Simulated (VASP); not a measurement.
A run of VASP 6.6.1:

File INCAR:

```
SYSTEM = Si4Ni3Pt
  ALGO = Normal
  EDIFF = 1E-8
  ENCUT = 520
  GGA = PE
  IBRION = 8
  ISIF = 2
  ISMEAR = -1
  KPAR = 4
  LASPH = .TRUE.
  LCHARG = .FALSE.
  LREAL = .FALSE.
  LWAVE = .FALSE.
  NELM = 80
  NSW = 1
  PREC = Accurate
  SIGMA = 0.15
```

Contents of KPOINTS:

```
k-points
0
G
  8 8 8
  0 0 0
```

File POSCAR:

```
Si4Ni3Pt
1.0
    4.5791683359      0.0000000000      0.0000000000
    0.0000000000      4.5791683359      0.0000000000
    0.0000000000      0.0000000000      4.8178074372
Si Ni Pt
4 3 1
Direct
    0.0000000000      0.5000000000      0.8489307772
    0.5000000000      0.0000000000      0.8489307772
    0.0000000000      0.0000000000      0.1535187711
    0.5000000000      0.5000000000      0.1653553197
    0.0000000000      0.5000000000      0.3320952427
    0.5000000000      0.0000000000      0.3320952427
    0.0000000000      0.0000000000      0.6598704675
    0.5000000000      0.5000000000      0.6592034019
```

Potentials or basis: VASP PAW PBE potentials, release 64 (Si, Ni, Pt).

Run with:

```bash
$ cat potpaw_PBE.64/Si/POTCAR potpaw_PBE.64/Ni/POTCAR potpaw_PBE.64/Pt/POTCAR > POTCAR
$ mpirun -np 4 vasp_std > vasp.out
```

Hardware: 4 MPI ranks on AMD EPYC 7R43 64-Core Processor (Zen 3), on a shared host.

**Question.** How long does it take, and how much memory?

**Answer.** Wall time 110 min on 4 MPI ranks on AMD EPYC 7R43 64-Core Processor (Zen 3) (shared host), peak memory 1.1 GiB a rank. Counts: scf iterations 237, k points 75.
